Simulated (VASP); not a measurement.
# Au3S (P6/mmm) in VASP: single point with PBE

Aim: the single point of Au3S with PBE.

All numbers are computed with VASP 6.6.1; they aren't measurements. Logs are shortened: lines on timing, memory, paths and dates and some standing lists are left out, and cuts for length are marked.

**1. The cell of the first run**

Symmetry: P6/mmm, No. 191, hexagonal system. The conventional cell has a = 4.437 Å, b = 4.437 Å, c = 4.683 Å, α = 90.00°, β = 90.00°, γ = 120.00°. S (site symmetry 6/mmm) has 8 Au at 2.34 to 2.56 Å within 3.1 Å. Au (site symmetry 6/mmm) has 2 S at 2.34 Å within 3.1 Å. Within 3.5 Å of Au (site symmetry -6m2) lie 3 S at 2.56 Å and 9 Au at 2.56 to 3.47 Å.

**2. Single point, PBE**

Contents of INCAR:

```
PREC = Accurate ; ENCUT = 500
EDIFF = 1E-6 ; ISMEAR = 0
SIGMA = 0.1 ; LREAL = F
LASPH = T ; NELM = 120
ALGO = Normal ; ISIF = 2
LWAVE = F ; LCHARG = F
GGA = PE ; NBANDS = 28
GGA_COMPAT = F
```

Contents of KPOINTS:

```
Automatic mesh
0
Gamma
  6 6 4
```

Contents of POSCAR:

```
Au3S
1.0
    4.4372171830      0.0000000000      0.0000000000
   -2.2186085915      3.8427428027      0.0000000000
    0.0000000000      0.0000000000      4.6830222819
S Au
1 3
Direct
    0.0000000000      0.0000000000      0.0000000000
    0.0000000000      0.0000000000      0.5000000000
    0.3333333333      0.6666666667      0.0000000000
    0.6666666667      0.3333333333      0.0000000000
```

Potentials or basis: VASP PAW PBE potentials, release 64 (S, Au).

Started as:

```console
$ cat potpaw_PBE.64/S/POTCAR potpaw_PBE.64/Au/POTCAR > POTCAR
$ mpirun -np 1 vasp_std > vasp.out
```

OUTCAR:

```text
PREC = Accurate
   ENCUT = 500
   EDIFF = 1E-6
   ISMEAR = 0
   LREAL = F
   LASPH = T
   NELM = 120
   ISIF = 2
   GGA = PE

 ion  position               nearest neighbor table
   1  0.000  0.000  0.000-   2 2.34   2 2.34   4 2.56   3 2.56   4 2.56   3 2.56   4 2.56   3 2.56

   2  0.000  0.000  0.500-   1 2.34   1 2.34   4 3.47   3 3.47   3 3.47   4 3.47   4 3.47   4 3.47
                             3 3.47   3 3.47   4 3.47   4 3.47   3 3.47   3 3.47
   3  0.333  0.667  0.000-   1 2.56   4 2.56   4 2.56   1 2.56   1 2.56   4 2.56   2 3.47   2 3.47
                             2 3.47   2 3.47   2 3.47   2 3.47
   4  0.667  0.333  0.000-   3 2.56   1 2.56   3 2.56   1 2.56   1 2.56   3 2.56   2 3.47   2 3.47
                             2 3.47   2 3.47   2 3.47   2 3.47

  LATTYP: Found a hexagonal cell.
 ALAT       =     4.4372171830
 C/A-ratio  =     1.0553962289

  Lattice vectors:

 A1 = (   4.4372171830,   0.0000000000,   0.0000000000)
 A2 = (  -2.2186085915,   3.8427428027,   0.0000000000)
 A3 = (   0.0000000000,   0.0000000000,   4.6830222819)

Analysis of symmetry for initial positions (statically):
=====================================================================
 Subroutine PRICEL returns:
 Original cell was already a primitive cell.

 Routine SETGRP: Setting up the symmetry group for a
 hexagonal supercell.

 Subroutine GETGRP returns: Found 24 space group operations
 (whereof 24 operations were pure point group operations)
 out of a pool of 24 trial point group operations.

The static configuration has the point symmetry D_6h.

Analysis of symmetry for dynamics (positions and initial velocities):
=====================================================================
 Subroutine PRICEL returns:
 Original cell was already a primitive cell.

 Routine SETGRP: Setting up the symmetry group for a
 hexagonal supercell.

 Subroutine GETGRP returns: Found 24 space group operations
 (whereof 24 operations were pure point group operations)
 out of a pool of 24 trial point group operations.

The dynamic configuration has the point symmetry D_6h.

 Subroutine INISYM returns: Found 24 space group operations
 (whereof 24 operations are pure point group operations),
 and found     1 'primitive' translations

----------------------------------------------------------------------------------------

                                     Primitive cell

  volume of cell :      79.8506

  direct lattice vectors                    reciprocal lattice vectors
     4.437217183  0.000000000  0.000000000     0.225366476  0.130115396  0.000000000
    -2.218608591  3.842742803  0.000000000     0.000000000  0.260230791  0.000000000
     0.000000000  0.000000000  4.683022282     0.000000000  0.000000000  0.213537314

  length of vectors
     4.437217183  4.437217183  4.683022282     0.260230791  0.260230791  0.213537314

  position of ions in fractional coordinates (direct lattice)
     0.000000000  0.000000000  0.000000000
     0.000000000  0.000000000  0.500000000
     0.333333333  0.666666667  0.000000000
     0.666666667  0.333333333  0.000000000

  ion indices of the primitive-cell ions
   primitive index   ion index
                 1           1
                 2           2
                 3           3
                 4           4

----------------------------------------------------------------------------------------

 KPOINTS: Automatic mesh

Automatic generation of k-mesh.
 Grid dimensions read from file:
 generate k-points for:    6    6    4

 Generating k-lattice:

  Cartesian coordinates                     Fractional coordinates (reciprocal lattice)
     0.037561079  0.021685899  0.000000000     0.166666667  0.000000000  0.000000000
     0.000000000  0.043371799  0.000000000     0.000000000  0.166666667  0.000000000
     0.000000000  0.000000000  0.053384329     0.000000000  0.000000000  0.250000000

  Length of vectors
     0.043371799  0.043371799  0.053384329

  Shift w.r.t. Gamma in fractional coordinates (k-lattice)
     0.000000000  0.000000000  0.000000000

 Subroutine IBZKPT returns following result:
 ===========================================

 Found     21 irreducible k-points:

 Following reciprocal coordinates:
            Coordinates               Weight
  0.000000  0.000000  0.000000      1.000000
  0.166667 -0.000000  0.000000      6.000000
  0.333333 -0.000000  0.000000      6.000000
  0.500000  0.000000  0.000000      3.000000
  0.166667  0.166667  0.000000      6.000000
  0.333333  0.166667  0.000000     12.000000
[... 13 lines left out ...]
  0.333333  0.166667  0.500000     12.000000
  0.333333  0.333333  0.500000      2.000000
   k-points           NKPTS =     21   k-points in BZ     NKDIM =     21   number of bands    NBANDS=     28
   number of dos      NEDOS =    301   number of ions     NIONS =      4
   total plane-waves  NPLWV =  36864
   dimension x,y,z NGX =    32 NGY =   32 NGZ =   36
   dimension x,y,z NGXF=    64 NGYF=   64 NGZF=   72
   ions per type =               1   3
   NGX,Y,Z   is equivalent  to a cutoff of  11.99, 11.99, 12.78 a.u.
   NGXF,Y,Z  is equivalent  to a cutoff of  23.98, 23.98, 25.56 a.u.
 SYSTEM =  unknown system
   PREC   = accura    normal or accurate (medium, high low for compatibility)
   ISTART =      0    job   : 0-new  1-cont  2-samecut
   ICHARG =      2    charge: 1-file 2-atom 10-const
   ISPIN  =      1    spin polarized calculation?
   LNONCOLLINEAR =      F non collinear calculations
   LSORBIT =      F    spin-orbit coupling
   LASPH  =      T    aspherical Exc in radial PAW
   ENCUT  =  500.0 eV  36.75 Ry    6.06 a.u.   8.09  8.09  8.54*2*pi/ulx,y,z
   NELM   =    120;   NELMIN=  2; NELMDL= -5     # of ELM steps
   EDIFF  = 0.1E-05   stopping-criterion for ELM
   LREAL  =      F    real-space projection
   EDIFFG = 0.1E-04   stopping-criterion for IOM
   NSW    =      0    number of steps for IOM
   IBRION =     -1    ionic relax: 0-MD 1-quasi-New 2-CG
   NFREE  =      0    steps in history (QN), initial steepest desc. (CG)
   ISIF   =      2    stress and relaxation
   ISYM   =      2    0-nonsym 1-usesym 2-fastsym
   POTIM  = 0.5000    time-step for ionic-motion
   TEBEG  =    0.0;   TEEND  =   0.0 temperature during run
   PSTRESS=    0.0 pullay stress
   NELECT =      39.0000    total number of electrons
   NUPDOWN=      -1.0000    fix difference up-down
   EMIN   =  10.00;   EMAX   =-10.00  energy-range for DOS
   EFERMI =   0.00;   METHOD = LEGACY
   ISMEAR =     0;   SIGMA  =   0.10  broadening in eV -4-tet -1-fermi 0-gaus
   EFERMI_NEDOS =   21; number of points for ismear=-14 and -15
   IALGO  =     38    algorithm
   IMIX   =      4    mixing-type and parameters
     AMIX     =   0.40;   BMIX     =  1.00
     AMIX_MAG =   1.60;   BMIX_MAG =  1.00
  volume/ion in A,a.u.               =      19.96       134.71
  Fermi-wavevector in a.u.,A,eV,Ry     =   1.289249  2.436328 22.615116  1.662164
  Thomas-Fermi vector in A             =   2.421154
   LORBIT       =      0    0 simple, 1 ext, 2 COOP (PROOUT), +10 PAW based schemes
   GGA     = PE    functional components
   LHFCALC =     F    Hartree Fock is set to
   AEXX    =    0.0000 exact exchange contribution
   IVDW    =     0    specifies the selected vdW correction
   LEPSILON=     F    determine dielectric tensor
   LRPA    =     F    only Hartree local field effects (RPA)
 non-spin polarized calculation
 Gauss-broadening in eV      SIGMA  =   0.10
  energy-cutoff  :      500.00
  volume of cell :       79.85
 maximum number of plane-waves:      2054
   NGX = 17   NGY = 17   NGZ = 17

 number of electron      38.9999997 magnetization

 Free energy of the ion-electron system (eV)
  ---------------------------------------------------
  ext. energy  EPLUGINS =         0.00000000
  ---------------------------------------------------
  free energy    TOTEN  =       -11.25110409 eV

  energy without entropy =      -11.24120946  energy(sigma->0) =      -11.24615678

 E-fermi :   7.0916     XC(G=0): -10.9478

 val. band max:        7.0721948405   @ k =   0.3333  -0.0000   0.2500
 cond. band min:       7.1756551295   @ k =   0.1667  -0.0000   0.5000
 fundamental gap:      0.1034602889
 Fermi energy:         7.0916241336

 k-point     1 :       0.0000    0.0000    0.0000
  band No.  band energies     occupation
      1      -8.7571      2.00000
      2      -0.5939      2.00000
      3      -0.5939      2.00000
      4       1.3567      2.00000
      5       1.6591      2.00000
      6       1.8496      2.00000
[... 20 lines left out ...]
     27      15.0322      0.00000
     28      17.7472      0.00000

 k-point     2 :       0.1667   -0.0000    0.0000
  band No.  band energies     occupation
      1      -8.6337      2.00000
      2      -1.2510      2.00000
      3      -0.4864      2.00000
      4       1.4530      2.00000
      5       1.6408      2.00000
      6       1.7521      2.00000
[... 20 lines left out ...]
     27      15.2472      0.00000
     28      17.3633      0.00000

 k-point     3 :       0.3333   -0.0000    0.0000
  band No.  band energies     occupation
      1      -8.3919      2.00000
      2      -1.6777      2.00000
      3      -0.2777      2.00000
      4       0.9543      2.00000
      5       1.0213      2.00000
      6       1.4209      2.00000
[... 20 lines left out ...]
     27      15.4245      0.00000
     28      17.9995      0.00000

 k-point     4 :       0.5000    0.0000    0.0000
  band No.  band energies     occupation
      1      -8.2765      2.00000
      2      -1.5544      2.00000
      3      -0.1812      2.00000
      4       0.3330      2.00000
      5       0.7683      2.00000
      6       1.3015      2.00000
[... 485 lines left out ...]
     27      15.0286      0.00000
     28      17.4474      0.00000

 k-point    20 :       0.3333    0.1667    0.5000
  band No.  band energies     occupation
      1      -7.7880      2.00000
      2      -1.6158      2.00000
      3      -1.5229      2.00000
      4      -0.2464      2.00000
      5       0.7030      2.00000
      6       1.4810      2.00000
[... 20 lines left out ...]
     27      15.3011      0.00000
     28      16.8126      0.00000

 k-point    21 :       0.3333    0.3333    0.5000
  band No.  band energies     occupation
      1      -7.7495      2.00000
      2      -1.5600      2.00000
      3      -0.7523      2.00000
      4      -0.7523      2.00000
      5       0.9788      2.00000
      6       1.2546      2.00000
[... 20 lines left out ...]
     27      16.9353      0.00000
     28      16.9774      0.00000

------------------------ aborting loop because EDIFF is reached ----------------------------------------

  FORCE on cell =-STRESS in cart. coord.  units (eV):
  Direction    XX          YY          ZZ          XY          YZ          ZX
  --------------------------------------------------------------------------------------
  -------------------------------------------------------------------------------------
  Total       12.1793534     12.1793534      3.9348286     -0.0000000     -0.0000000      0.0000000
  in kB      244.3748942    244.3748942     78.9510973     -0.0000000     -0.0000000      0.0000000
  external PRESSURE =     189.2336286 kB  Pullay stress =       0.0000000 kB

 VOLUME and BASIS-vectors are now :
 -----------------------------------------------------------------------------
  energy-cutoff  :      500.00
  volume of cell :       79.85
      direct lattice vectors                 reciprocal lattice vectors
     4.437217183  0.000000000  0.000000000     0.225366476  0.130115396  0.000000000
    -2.218608591  3.842742803  0.000000000     0.000000000  0.260230791  0.000000000
     0.000000000  0.000000000  4.683022282     0.000000000  0.000000000  0.213537314

 POSITION                                       TOTAL-FORCE (eV/Angst)
 -----------------------------------------------------------------------------------
      0.00000      0.00000      0.00000         0.000000     -0.000000      0.000000
      0.00000      0.00000      2.34151        -0.000000     -0.000000      0.000000
     -0.00000      2.56183      0.00000         0.000000      0.000000      0.000000
      2.21861      1.28091      0.00000        -0.000000      0.000000      0.000000
 -----------------------------------------------------------------------------------
    total drift:                               -0.000000      0.000000     -0.000000

  FREE ENERGIE OF THE ION-ELECTRON SYSTEM (eV)
  ---------------------------------------------------
  free  energy   TOTEN  =       -11.2511040867 eV

  energy  without entropy=      -11.2412094635  energy(sigma->0) =      -11.24615678
```

It took 21 s on 1 thread of Intel Xeon 8481C, shared host; peak memory 0.2 GiB.

What came out:

- Free energy: -11.2511 eV
- Pressure: 18.9 GPa
- Band gap on the k mesh: zero (an odd number of electrons rules out a gap without spin polarisation)

Caveat: the stress differs along the axes, from 8 to 24 GPa; spin-orbit coupling is left out, which moves the levels of the heavy elements.

The gap in the log of VASP goes by the Fermi energy; the results here count the filled bands.